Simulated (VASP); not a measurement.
A run of VASP 6.6.1 is set up as follows.

File INCAR:

```
  PREC = Accurate
  ENCUT = 420
  EDIFF = 1E-6
  ISMEAR = 0
  SIGMA = 0.1
  LREAL = False
  LASPH = True
  NELM = 120
  ALGO = Normal
  ISIF = 2
  LWAVE = False
  LCHARG = False
  LDIPOL = True
  IDIPOL = 3
  DIPOL = 0.5 0.5 0.497
  GGA = PE
  IVDW = 12
  NBANDS = 13
  GGA_COMPAT = False
  NELMDL = -8
```

Contents of KPOINTS:

```
Automatic mesh
0
Gamma
  6 6 1
```

The input POSCAR:

```
BAsH2
1.0
    3.3149900000      0.0000000000      0.0000000000
   -1.6574950000      2.8708655533      0.0000000000
    0.0000000000      0.0000000000     32.0000000000
B As H
1 1 2
Direct
    0.3333333333      0.6666666667      0.5105729167
    0.6666666667      0.3333333333      0.4894270833
    0.3333333333      0.6666666667      0.5465104167
    0.6666666667      0.3333333333      0.4425520833
```

Potentials or basis: VASP PAW PBE potentials, release 64 (B, As, H).

Command:

```sh
$ cat potpaw_PBE.64/B/POTCAR potpaw_PBE.64/As/POTCAR potpaw_PBE.64/H/POTCAR > POTCAR
$ mpirun -np 1 vasp_std > vasp.out
```

Q: What does it give for the dispersion energy per atom?

A: -0.098 eV.

Q: What does it give for the band gap on the k mesh?

A: 3.02 eV.

Q: Predict the largest force.

A: 1.912 eV/Å.

Forces in eV/Å, atoms in the order of the input:
```
B    0.000  0.000 -1.912
As   0.000  0.000  1.082
H    0.000  0.000  1.318
H    0.000  0.000 -0.488
```

Run time: the PBE+D3(BJ) single point behind this (4 atoms in its input) needed 93 s on one MPI rank of Intel Xeon 8259CL. The host was shared with other jobs, which can slow a run.
